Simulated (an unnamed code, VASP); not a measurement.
**HF: VASP beside the unnamed code**

```
F H
1.0
     6.47922    0.00000    0.00000
     0.00000    6.47922    0.00000
     0.00000    0.00000    6.47922
F H
8 8
Direct
  0.04455 0.40759 0.31140
  0.73303 0.60347 0.39341
  0.72829 0.01326 0.00236
  0.35789 0.72522 0.98864
  0.22683 0.84616 0.32555
  0.86729 0.81151 0.68331
  0.07701 0.28724 0.67769
  0.31648 0.96730 0.66837
  0.07181 0.35283 0.44854
  0.85239 0.52368 0.34395
  0.76371 0.93547 0.88246
  0.34417 0.81672 0.87242
  0.29580 0.81046 0.19440
  0.80600 0.73061 0.57194
  0.15414 0.16213 0.69373
  0.29429 0.90904 0.52849
```

Alike in both runs: functional PBE; k mesh 1 × 1 × 1; occupations fermi-dirac, width 0.02 eV; no spin polarisation.

The unnamed code relaxed the structure, and its values are those at the end. VASP's run is a single point on that final structure, the one shown.

```csv
,VASP,unnamed code
version,VASP 6.6.1,unnamed code
potentials or method,"VASP PAW PBE potentials, release 64 (F, H)","scalar-relativistic, plane waves, PAW"
plane-wave cutoff (eV),520,420
valence electrons in the cell,64,64
```

The unnamed code gave:

| Item | Value |
| --- | --- |
| rms of the force components (eV/Å) | 0.080 |

Problem. What did VASP give for the same quantities?

Solution. rms of the force components (eV/Å): 0.114.

The functional is the same, so the differences come from potentials, cutoffs and numerics.

Cost of the runs:

|  | VASP | unnamed code |
| --- | --- | --- |
| wall time | not given | 12 s |
| run on | 1 core | 1 thread |
| processor | Intel Xeon Platinum 8375C (Ice Lake) | Intel Xeon Platinum 8488C (Sapphire Rapids) |
| launch command | `mpirun -np 1 vasp_gam > vasp.out` | `dft run input.yaml --threads 1 --pin off --max-ram 3072MiB --backend cpu --events-out ev --progress --plain --runs-dir out` |

Each time is that of a single run on a host shared with other jobs, which can slow it. The unnamed code's time covers its whole relaxation, of 13 steps. The unnamed code was a development build. These times show the scale of the cost.
